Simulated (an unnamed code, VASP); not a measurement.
**HC6: VASP beside the unnamed code**

File INCAR:

```
SYSTEM = HC6
PREC     = Accurate       ! precision mode
ENCUT    = 520            ! plane-wave cutoff, eV
EDIFF    = 1E-7           ! SCF threshold, eV
ISMEAR   = 0              ! smearing method
SIGMA    = 0.1            ! smearing width, eV
LREAL    = .False.        ! projectors in reciprocal space
LASPH    = .True.         ! aspherical terms in the spheres
NELM     = 100            ! most SCF steps
ALGO     = Normal         ! electronic algorithm
ISIF     = 2              ! what is computed and relaxed
LWAVE    = .False.        ! write WAVECAR
LCHARG   = .False.        ! write CHGCAR
LDIPOL   = .True.       
IDIPOL   = 3            
DIPOL    = 0.5 0.5 0.301
GGA      = CA             ! functional
NBANDS   = 38             ! bands
```

The input KPOINTS:

```
regular mesh
0
Gamma
  6 3 1
  0 0 0
```

Contents of POSCAR:

```
HC6
1.0
    4.8895256614      0.0000000000      0.0000000000
   -1.2223814153      8.7849592876      0.0000000000
    0.0000000000      0.0000000000     22.7474729025
C H
12 2
Direct
    0.0193612757      0.0774451030      0.1758437088
    0.5193612758      0.0774451030      0.1758437088
    0.2742015947      0.0968063788      0.2059542860
    0.7742015947      0.0968063788      0.2059542860
    0.2838822326      0.1355289303      0.2661754406
    0.7838822326      0.1355289303      0.2661754406
    0.0386279421      0.1545151615      0.2955067254
    0.5386279421      0.1545151615      0.2955067254
    0.0488684834      0.1954807970      0.3583587359
    0.5488684834      0.1954807970      0.3583587359
    0.3031723044      0.2126952264      0.3845470194
    0.8031723044      0.2126952264      0.3845470194
    0.0488684834      0.1112041249      0.4183969333
    0.0488684834      0.2797574692      0.4183969333
```

Input for the unnamed code:

```yaml
crystal:
  lattice:
    - [4.8895256614, 0.0, 0.0]
    - [-1.2223814153, 8.7849592876, 0.0]
    - [0.0, 0.0, 22.7474729025]
  atoms:
    - { symbol: C, position: [0.0193612757, 0.077445103, 0.1758437088] }
    - { symbol: C, position: [0.5193612758, 0.077445103, 0.1758437088] }
    - { symbol: C, position: [0.2742015947, 0.0968063788, 0.205954286] }
    - { symbol: C, position: [0.7742015947, 0.0968063788, 0.205954286] }
    - { symbol: C, position: [0.2838822326, 0.1355289303, 0.2661754406] }
    - { symbol: C, position: [0.7838822326, 0.1355289303, 0.2661754406] }
    - { symbol: C, position: [0.0386279421, 0.1545151615, 0.2955067254] }
    - { symbol: C, position: [0.5386279421, 0.1545151615, 0.2955067254] }
    - { symbol: C, position: [0.0488684834, 0.195480797, 0.3583587359] }
    - { symbol: C, position: [0.5488684834, 0.195480797, 0.3583587359] }
    - { symbol: C, position: [0.3031723044, 0.2126952264, 0.3845470194] }
    - { symbol: C, position: [0.8031723044, 0.2126952264, 0.3845470194] }
    - { symbol: H, position: [0.0488684834, 0.1112041249, 0.4183969333] }
    - { symbol: H, position: [0.0488684834, 0.2797574692, 0.4183969333] }
basis:
  ecutwfc: 420
kpoints:
  mp_grid: { grid: [6, 3, 1] }
hamiltonian:
  xc: lda
scf:
  occupations: { method: gaussian, width: 0.1 }
output:
  forces: true
  eigenvalues: true
efield:
  axis: 3
  dipole_correction: true
  ramp_width: 0.04
```

Alike in both runs: task single point; functional LDA; k mesh 6 × 3 × 1; occupations gaussian, width 0.1 eV; no spin polarisation.

|  | VASP | unnamed code |
| --- | --- | --- |
| version | VASP 6.6.1 | unnamed code |
| potentials or method | VASP PAW LDA potentials, release 64 (C, H) | scalar-relativistic, plane waves, PAW |
| plane-wave cutoff (eV) | 520 | 420 |
| valence electrons in the cell | 50 | 50 |

|  | VASP | unnamed code | unnamed code less VASP |
| --- | --- | --- | --- |
| gap on the k mesh at the Fermi level (eV) | none | none | - |
| rms of the force components (eV/Å) | 1.794 | 1.800 | +0.0059 |

LDA's correlation is that of Perdew and Zunger in VASP and of Perdew and Wang (1992) in the unnamed code. Atom by atom the forces differ by 0.021 eV/Å (rms over components). A gap of «none» marks a metal or a gap that the smearing closes.

Time and hardware:

- unnamed code: 37 s of wall time on 1 thread of an Arm Neoverse V2, started by `dft run input.yaml --threads 1 --pin off --max-ram 3072MiB --backend cpu --events-out ev --progress --plain --runs-dir out`.

Each run was timed once on a shared host, so it is rough. A time includes anything else that the run computed. The unnamed code was a development build.
